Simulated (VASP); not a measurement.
Write the native input for VASP 6.6.1 that does the following.

* Task: single point
* Functional: r2SCAN
* Potentials or basis: VASP PAW PBE potentials, release 64 (Zr_sv, Se)
* Cutoff: 440 eV
* k mesh: 9 × 9 × 1
* Occupations: fermi-dirac, width 0.05 eV
* Spin: no spin polarisation
* Dipole correction: no
* Further INCAR settings: ALGO = Normal; EDIFF = 1e-06; NBANDS = 19

System: ZrSe2, a slab with vacuum.

```
Zr Se
1.0
     3.73905    0.00000    0.00000
    -1.86953    3.23812    0.00000
     0.00000    0.00000   18.00000
Zr Se
1 2
Direct
  0.00000 0.00000 0.50000
  0.33333 0.66667 0.58769
  0.66667 0.33333 0.41231
```

One way to write it, as run:

POSCAR

```
ZrSe2
1.0
    3.7390540000      0.0000000000      0.0000000000
   -1.8695270000      3.2381160000      0.0000000000
    0.0000000000      0.0000000000     18.0000000000
Zr Se
1 2
Direct
    0.0000000000      0.0000000000      0.5000000000
    0.3333330000      0.6666670000      0.5876920000
    0.6666670000      0.3333330000      0.4123080000
```

INCAR.step1

```
SYSTEM = ZrSe2
PREC = Accurate
ENCUT = 440
ISMEAR = -1
SIGMA = 0.05
LREAL = .False.
LASPH = .True.
NELM = 120
NBANDS = 19
GGA = PE
ALGO = Normal
EDIFF = 1E-5
LWAVE = .True.
LCHARG = .False.
GGA_COMPAT = .False.
NELMDL = -8
```

INCAR.step2

```
SYSTEM = ZrSe2
PREC = Accurate
ENCUT = 440
EDIFF = 1E-6
ISMEAR = -1
SIGMA = 0.05
LREAL = .False.
LASPH = .True.
NELM = 120
ALGO = Normal
ISIF = 2
LWAVE = .False.
LCHARG = .True.
METAGGA = R2SCAN
LMIXTAU = .True.
LELF = .True.
LVHAR = .True.
NBANDS = 19
ISTART = 1
GGA_COMPAT = .False.
```

KPOINTS

```
regular mesh
0
Gamma
  9 9 1
  0 0 0
```

Potentials or basis: VASP PAW PBE potentials, release 64 (Zr_sv, Se).

The run is started by

```bash
$ cat potpaw_PBE.64/Zr_sv/POTCAR potpaw_PBE.64/Se/POTCAR > POTCAR
$ cp INCAR.step1 INCAR
$ mpirun -np 1 vasp_std > vasp.out
$ cp INCAR.step2 INCAR
$ mpirun -np 1 vasp_std > vasp.out
```

It gave:

```
Largest force          : 0.155 eV/Å
Band gap on the k mesh : 0.72 eV (least direct gap 1.40 eV)
```

Caveat: there is no dipole correction, which matters where the two faces differ; semilocal functionals underestimate gaps, and a narrow one can read as zero; the PAW data sets were made with another functional, which shifts forces and pressure a little.

Wall time 4.8 min on 1 thread of Intel(R) Xeon(R) Processor (Emerald Rapids) (shared host), peak memory 0.35 GiB.
